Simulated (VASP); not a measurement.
# GaSi12O24 (a cell with a defect) in VASP: single point with PBEsol

Aim: the single point of GaSi12O24 (a cell with a defect) with PBEsol.

Program: VASP 6.6.1. These are calculated values, not measurements. Logs are shortened: lines on timing, memory, paths and dates and some standing lists are left out, and cuts for length are marked.

**1. The cell of the first run**

The cell holds a defect, 37 atoms: a = 7.308 Å, b = 7.308 Å, c = 9.833 Å, α = 70.34°, β = 70.34°, γ = 71.27°.

**2. Single point, PBEsol, collinear spin**

INCAR reads:

```
PREC = Accurate
ENCUT = 520
EDIFF = 1E-6
ISMEAR = -1
SIGMA = 0.02
LREAL = Auto
LASPH = T
NELM = 200
ALGO = Normal
ISIF = 2
LWAVE = F
LCHARG = T
ISPIN = 2
MAGMOM = 0 0 0 0 0 0 0 0 0 0 0 0 0 0 0 0 0 0 0 0 0 0 0 0 0 0 0 0 0 0 0 0 0 0 0 0 1
LORBIT = 11
GGA = PS
LELF = T
LVHAR = T
NBANDS = 130
GGA_COMPAT = F
```

KPOINTS reads:

```
regular mesh
0
Gamma
  1 1 1
```

POSCAR reads:

```
GaSi12O24
1.0
   -2.4582500000      4.2578140000      5.4070000000
    4.9165000000      0.0000000000      5.4070000000
    4.9165000000      8.5156280000      0.0000000000
Si O Ga
12 24 1
Direct
    1.0006085653      0.4598131103     -0.0335859150
    0.7234823100      0.0881877473      0.8696888699
    0.1080627133      0.0398381559      0.1719883802
    1.0613605659      0.4025380840      0.4866492669
    0.7318494870      0.1359885008      0.4039421412
    0.1001804032     -0.0215416016      0.6519836795
    0.5507695426      0.9900849054      0.2253181716
    0.2094900611      0.5968165784      0.1356717655
    0.6811342694      0.5484754958      0.4898237654
    0.4989712357      0.9286966023      0.7278468819
    0.2754748815      0.5614402285      0.6471606313
    0.6343085265      0.5057136669     -0.0861084731
    0.4461169923      0.4757065698      0.0538911311
    0.7595527162      0.2901791129      0.8600030216
    1.0640431699      0.5879819827      0.0529382090
    0.0020139722      0.2281506292      0.0706495024
    0.6855929561      0.9650636003      0.0563050327
    0.3299483544      1.0643738206      0.2032546839
    0.5083701591      0.4631667375      0.6393250644
    0.7156123379      0.3773227463      0.3952093456
    1.2450712327      0.4652672174      0.5232401268
    0.0501550505      0.1792697692      0.5246646664
    0.6831559074      0.9871048657      0.5699108995
    0.2679005034      1.0267730679      0.7106145884
    0.9460374251      0.0231321698      0.3353538467
    1.1874468220      0.8452885211      0.1036062516
    0.6261575729      0.1841438881      0.2532916562
    0.5642154063      0.7733285183      0.3594656488
    0.1295868700      0.4382696124      0.3041400130
    0.8407121852      0.5417549870      0.5798519954
    0.9224935123     -0.0498839321      0.8015608724
    1.2295822957      0.8064450762      0.5557273388
    0.5390991607      0.0355633139      0.8277623267
    0.5532549535      0.6814962949      0.7789611422
    0.1311654879      0.4914718341      0.8077527282
    0.7752351313      0.5758467995     -0.0364749371
    0.4131215854      0.5620772310      0.3215505809
```

Potentials or basis: VASP PAW PBE potentials, release 64 (Si, O, Ga_d).

On the command line:

```console
> cat potpaw_PBE.64/Si/POTCAR potpaw_PBE.64/O/POTCAR potpaw_PBE.64/Ga_d/POTCAR > POTCAR
> mpirun -np 1 vasp_gam > vasp.out
```

OUTCAR:

```text
PREC = Accurate
   ENCUT = 520
   EDIFF = 1E-6
   ISMEAR = -1
   LREAL = Auto
   LASPH = T
   NELM = 200
   ISIF = 2
   ISPIN = 2
   LORBIT = 11
   GGA = PS

 ion  position               nearest neighbor table
   1  0.001  0.460  0.966-  35 1.52  36 1.60  16 1.66  15 1.70  12 2.79   3 3.08  11 3.10   8 3.15

   2  0.723  0.088  0.870-  14 1.55  31 1.56  33 1.72  17 1.72   6 2.93  12 3.06  10 3.14
   3  0.108  0.040  0.172-  16 1.55  26 1.63  25 1.64  18 1.82   5 2.98   1 3.08
   4  0.061  0.403  0.487-  22 1.57  29 1.64  21 1.72  30 1.75   9 2.63  37 2.91   6 2.95
   5  0.732  0.136  0.404-  25 1.56  23 1.62  20 1.70  27 1.78   3 2.98   7 3.11
   6  0.100  0.978  0.652-  31 1.60  22 1.61  32 1.67  24 1.69  11 2.91   2 2.93   4 2.95  10 3.13

   7  0.551  0.990  0.225-  18 1.59  17 1.66  28 1.69  27 1.80   5 3.11
   8  0.209  0.597  0.136-  15 1.57  26 1.70  29 1.71  13 1.73  37 2.63   1 3.15
   9  0.681  0.548  0.490-  30 1.67  19 1.67  20 1.71  28 1.87   4 2.63  11 2.83  37 2.92
  10  0.499  0.929  0.728-  33 1.59  24 1.65  34 1.65  23 1.71  12 3.05   6 3.13   2 3.14
  11  0.275  0.561  0.647-  35 1.60  19 1.61  32 1.69  21 1.70   9 2.83   6 2.91  37 3.01   1 3.10

  12  0.634  0.506  0.914-  36 1.55  13 1.60  34 1.63  14 1.71   1 2.79  10 3.05   2 3.06
  13  0.446  0.476  0.054-  12 1.60   8 1.73
  14  0.760  0.290  0.860-   2 1.55  12 1.71
  15  0.064  0.588  0.053-   8 1.57   1 1.70
  16  0.002  0.228  0.071-   3 1.55   1 1.66
  17  0.686  0.965  0.056-   7 1.66   2 1.72
  18  0.330  0.064  0.203-   7 1.59   3 1.82
  19  0.508  0.463  0.639-  11 1.61   9 1.67
  20  0.716  0.377  0.395-   5 1.70   9 1.71  37 2.40
  21  0.245  0.465  0.523-  11 1.70   4 1.72  37 1.98
  22  0.050  0.179  0.525-   4 1.57   6 1.61
  23  0.683  0.987  0.570-   5 1.62  10 1.71
  24  0.268  0.027  0.711-  10 1.65   6 1.69
  25  0.946  0.023  0.335-   5 1.56   3 1.64
  26  0.187  0.845  0.104-   3 1.63   8 1.70
  27  0.626  0.184  0.253-   5 1.78   7 1.80
  28  0.564  0.773  0.359-   7 1.69   9 1.87  37 2.35
  29  0.130  0.438  0.304-   4 1.64   8 1.71
  30  0.841  0.542  0.580-   9 1.67   4 1.75
  31  0.922  0.950  0.802-   2 1.56   6 1.60
  32  0.230  0.806  0.556-   6 1.67  11 1.69
  33  0.539  0.036  0.828-  10 1.59   2 1.72
  34  0.553  0.681  0.779-  12 1.63  10 1.65
  35  0.131  0.491  0.808-   1 1.52  11 1.60
  36  0.775  0.576  0.964-  12 1.55   1 1.60
  37  0.413  0.562  0.322-  21 1.98  28 2.35  20 2.40   8 2.63   4 2.91   9 2.92  11 3.01

  LATTYP: Found a base centered monoclinic cell.
 ALAT       =    11.8791653377
 B/A-ratio  =     0.7168540554
 C/A-ratio  =     0.8277517736
 COS(beta)  =    -0.4138758868

  Lattice vectors:

 A1 = (   2.4582500000,  -4.2578140000,  -5.4070000000)
 A2 = (  -4.9165000000,   0.0000000000,  -5.4070000000)
 A3 = (   4.9165000000,   8.5156280000,   0.0000000000)

Analysis of symmetry for initial positions (statically):
=====================================================================
 Subroutine PRICEL returns:
 Original cell was already a primitive cell.

 Routine SETGRP: Setting up the symmetry group for a
 base centered monoclinic supercell.

 Subroutine GETGRP returns: Found  1 space group operations
 (whereof  1 operations were pure point group operations)
 out of a pool of  4 trial point group operations.

The static configuration has the point symmetry C_1 .

Analysis of symmetry for dynamics (positions and initial velocities):
=====================================================================
 Subroutine PRICEL returns:
 Original cell was already a primitive cell.

 Routine SETGRP: Setting up the symmetry group for a
 base centered monoclinic supercell.

 Subroutine GETGRP returns: Found  1 space group operations
 (whereof  1 operations were pure point group operations)
 out of a pool of  4 trial point group operations.

The dynamic configuration has the point symmetry C_1 .

Analysis of structural, dynamic, and magnetic symmetry:
=====================================================================
 Subroutine PRICEL returns:
 Original cell was already a primitive cell.

 Routine SETGRP: Setting up the symmetry group for a
 base centered monoclinic supercell.

 Subroutine GETGRP returns: Found  1 space group operations
 (whereof  1 operations were pure point group operations)
 out of a pool of  4 trial point group operations.

The overall configuration has the point symmetry C_1 .

 Subroutine INISYM returns: Found  1 space group operations
[... 132 lines left out ...]
   NGXF,Y,Z  is equivalent  to a cutoff of  24.57, 24.57, 27.05 a.u.
 SYSTEM =  unknown system
   PREC   = accura    normal or accurate (medium, high low for compatibility)
   ISTART =      0    job   : 0-new  1-cont  2-samecut
   ICHARG =      2    charge: 1-file 2-atom 10-const
   ISPIN  =      2    spin polarized calculation?
   LNONCOLLINEAR =      F non collinear calculations
   LSORBIT =      F    spin-orbit coupling
   LASPH  =      T    aspherical Exc in radial PAW
   ENCUT  =  520.0 eV  38.22 Ry    6.18 a.u.  13.59 13.59 18.28*2*pi/ulx,y,z
   NELM   =    200;   NELMIN=  2; NELMDL= -5     # of ELM steps
   EDIFF  = 0.1E-05   stopping-criterion for ELM
   LREAL  =      T    real-space projection
   EDIFFG = 0.1E-04   stopping-criterion for IOM
   NSW    =      0    number of steps for IOM
   IBRION =     -1    ionic relax: 0-MD 1-quasi-New 2-CG
   NFREE  =      0    steps in history (QN), initial steepest desc. (CG)
   ISIF   =      2    stress and relaxation
   ISYM   =      2    0-nonsym 1-usesym 2-fastsym
   POTIM  = 0.5000    time-step for ionic-motion
   TEBEG  =    0.0;   TEEND  =   0.0 temperature during run
   PSTRESS=    0.0 pullay stress
   NELECT =     205.0000    total number of electrons
   NUPDOWN=      -1.0000    fix difference up-down
   EMIN   =  10.00;   EMAX   =-10.00  energy-range for DOS
   EFERMI =   0.00;   METHOD = LEGACY
   ISMEAR =    -1;   SIGMA  =   0.02  broadening in eV -4-tet -1-fermi 0-gaus
   EFERMI_NEDOS =   21; number of points for ismear=-14 and -15
   IALGO  =     38    algorithm
   IMIX   =      4    mixing-type and parameters
     AMIX     =   0.40;   BMIX     =  1.00
     AMIX_MAG =   1.60;   BMIX_MAG =  1.00
  volume/ion in A,a.u.               =      12.24        82.58
  Fermi-wavevector in a.u.,A,eV,Ry     =   1.257109  2.375592 21.501615  1.580324
  Thomas-Fermi vector in A             =   2.390785
   LORBIT       =     11    0 simple, 1 ext, 2 COOP (PROOUT), +10 PAW based schemes
   GGA     = PS    functional components
   LHFCALC =     F    Hartree Fock is set to
   AEXX    =    0.0000 exact exchange contribution
   IVDW    =     0    specifies the selected vdW correction
   LEPSILON=     F    determine dielectric tensor
   LRPA    =     F    only Hartree local field effects (RPA)
 spin polarized calculation
  energy-cutoff  :      520.00
  volume of cell :      452.75
 maximum number of plane-waves:      6098
 NGX is ok and might be reduce to    54

 number of electron     205.0000004 magnetization       0.9967569

 Free energy of the ion-electron system (eV)
  ---------------------------------------------------
  ext. energy  EPLUGINS =         0.00000000
  ---------------------------------------------------
  free energy    TOTEN  =      -287.11531224 eV

  energy without entropy =     -287.11481504  energy(sigma->0) =     -287.11506364

 E-fermi :   6.4605     XC(G=0):  -9.8540

 val. band max:        6.3327877771   @ k =   0.0000   0.0000   0.0000
 cond. band min:       6.5882115580   @ k =   0.0000   0.0000   0.0000
 fundamental gap:      0.2554237809
 Fermi energy:         6.4604996679

 spin component 1

 k-point     1 :       0.0000    0.0000    0.0000
  band No.  band energies     occupation
      1     -18.2531      1.00000
      2     -17.7347      1.00000
      3     -17.5244      1.00000
      4     -17.1569      1.00000
      5     -17.0864      1.00000
      6     -16.9553      1.00000
[... 106 lines left out ...]
    113       9.7886      0.00000
    114       9.8418      0.00000
 Fermi energy:         6.4604996679

 spin component 2

 k-point     1 :       0.0000    0.0000    0.0000
  band No.  band energies     occupation
      1     -18.2300      1.00000
      2     -17.7153      1.00000
      3     -17.5083      1.00000
      4     -17.1362      1.00000
      5     -17.0663      1.00000
      6     -16.9329      1.00000
[... 106 lines left out ...]
    113       9.8778      0.00000
    114       9.9427      0.00000
 [bands above 114 left out]

------------------------ aborting loop because EDIFF is reached ----------------------------------------

  FORCE on cell =-STRESS in cart. coord.  units (eV):
  Direction    XX          YY          ZZ          XY          YZ          ZX
  --------------------------------------------------------------------------------------
  -------------------------------------------------------------------------------------
  Total        3.2768385      2.0913486      2.8134799     -2.5989186     -0.2766536    -13.0562788
  in kB       11.5959553      7.4007875      9.9562391     -9.1969573     -0.9790115    -46.2030781
  external PRESSURE =       9.6509939 kB  Pullay stress =       0.0000000 kB

 VOLUME and BASIS-vectors are now :
 -----------------------------------------------------------------------------
  energy-cutoff  :      520.00
  volume of cell :      452.75
      direct lattice vectors                 reciprocal lattice vectors
    -2.458250000  4.257814000  5.407000000    -0.101698363  0.058715576  0.092472721
     4.916500000  0.000000000  5.407000000     0.101698363 -0.058715576  0.092472721
     4.916500000  8.515628000  0.000000000     0.050849181  0.088073363 -0.046236360

 POSITION                                       TOTAL-FORCE (eV/Angst)
 -----------------------------------------------------------------------------------
      7.01055      8.23221      2.48950         3.910129      5.004115     -0.879226
      2.93090     10.48640      4.38870         1.178540      1.950475     -6.642847
      0.77580      1.92470      0.79970        -1.591344      4.732631      1.433747
      4.22085      4.40539      2.50830         1.927350     -0.475687      1.915216
      0.85550      6.55590      4.69240         1.412770     -2.805094     -0.536379
      7.76980      5.97860      5.83220        -1.186157      1.589304      1.903905
[... 29 lines left out ...]
      5.66260     11.50583      7.30530         0.079238      1.225971      1.415224
      3.32880      4.49720      5.27290        -1.337590     -0.828143      1.812985
 -----------------------------------------------------------------------------------
    total drift:                               -0.016765     -0.006259     -0.004888

  FREE ENERGIE OF THE ION-ELECTRON SYSTEM (eV)
  ---------------------------------------------------
  free  energy   TOTEN  =      -287.1153122397 eV

  energy  without entropy=     -287.1148150352  energy(sigma->0) =     -287.11506364

 total charge

# of ion       s       p       d       tot
------------------------------------------
    1        0.656   1.021   0.000   1.677
    2        0.655   0.989   0.000   1.645
    3        0.639   0.951   0.000   1.590
    4        0.656   0.943   0.000   1.599
    5        0.657   0.951   0.000   1.607
    6        0.654   0.973   0.000   1.626
[... 29 lines left out ...]
   36        1.566   3.712   0.000   5.278
   37        1.190   0.374  10.006  11.570
--------------------------------------------------
tot         46.387  98.779  10.006 155.172

 magnetization (x)

# of ion       s       p       d       tot
------------------------------------------
    1        0.002   0.000   0.000   0.002
    2        0.008   0.001   0.000   0.009
    3        0.004   0.001   0.000   0.005
    4        0.012   0.001   0.000   0.013
    5        0.014   0.007   0.000   0.021
    6        0.005   0.002   0.000   0.007
[... 29 lines left out ...]
   36        0.002   0.002   0.000   0.003
   37        0.017   0.027   0.000   0.045
--------------------------------------------------
tot          0.287   0.199   0.000   0.486
```

It took 6 min on 1 thread of Intel Xeon (Emerald Rapids), shared host; peak memory 0.68 GiB.

What came out:

```yaml
Free_energy: -287.1153 eV
Pressure: 1.0 GPa
Largest_force: 7.023 eV/Å
Net_moment: 1.00 μB per cell
Site_moments: Si +0.00, +0.01, +0.02, +0.09 (each value once); O +0.01, +0.00, +0.02, +0.05 (each value once); Ga +0.04 μB
Valence_electrons_inside_the_program's_atomic_spheres: Si 1.68, 1.65, 1.59, 1.60, 1.61, 1.63, 1.54, 1.53, 1.62 (each value once); O 5.18, 5.22, 5.25, 5.15, 5.14, 5.20, 5.12, 5.17, 5.26, 5.16, 5.02, 5.07, 5.08, 5.19, 5.31, 5.28 (each value once); Ga 11.57
```

Forces in eV/Å, atoms in the order of the input:
```
Si   3.910  5.004 -0.879
Si   1.179  1.950 -6.643
Si  -1.591  4.733  1.434
Si   1.927 -0.476  1.915
Si   1.413 -2.805 -0.536
Si  -1.186  1.589  1.904
Si  -0.366 -0.502  2.201
Si  -1.050  1.527  1.243
Si   0.371 -1.650  0.205
Si  -1.015 -1.013  0.728
Si  -0.109 -1.452  0.128
Si  -0.688 -1.975 -2.216
O    1.902 -0.776 -1.500
O    3.310 -0.925  2.476
O   -1.276 -2.663 -1.923
O    0.622 -2.925  2.490
O    0.201 -0.247  0.683
O    1.557 -2.608 -3.001
O    0.568 -0.378  0.007
O    0.052  0.222 -0.208
O    0.500  0.005 -2.008
O   -0.290  0.529 -1.489
O    0.891 -0.765 -1.253
O   -1.174  0.256 -0.125
O   -3.326  1.116  1.308
O   -0.191  0.371 -1.238
O    0.056  2.076 -2.962
O   -0.843  1.596  0.237
O    1.020 -0.219  1.293
O   -3.115 -0.527  1.203
O   -2.963 -0.433  0.602
O    1.281  1.728 -1.992
O    1.585  1.848  1.804
O    1.226 -0.504  0.578
O   -3.132 -2.105  2.307
O    0.079  1.226  1.415
Ga  -1.338 -0.828  1.813
```

Stress tensor (GPa, compression positive):
```
 1.16 -0.92 -4.62
-0.92  0.74 -0.10
-4.62 -0.10  1.00
```

Caveat: the k points lie up to 0.94 Å⁻¹ apart, too coarse for converged energies, forces and pressures; the atoms stand as in a frame of molecular dynamics; the PAW data sets were made with another functional, which shifts forces and pressure a little.
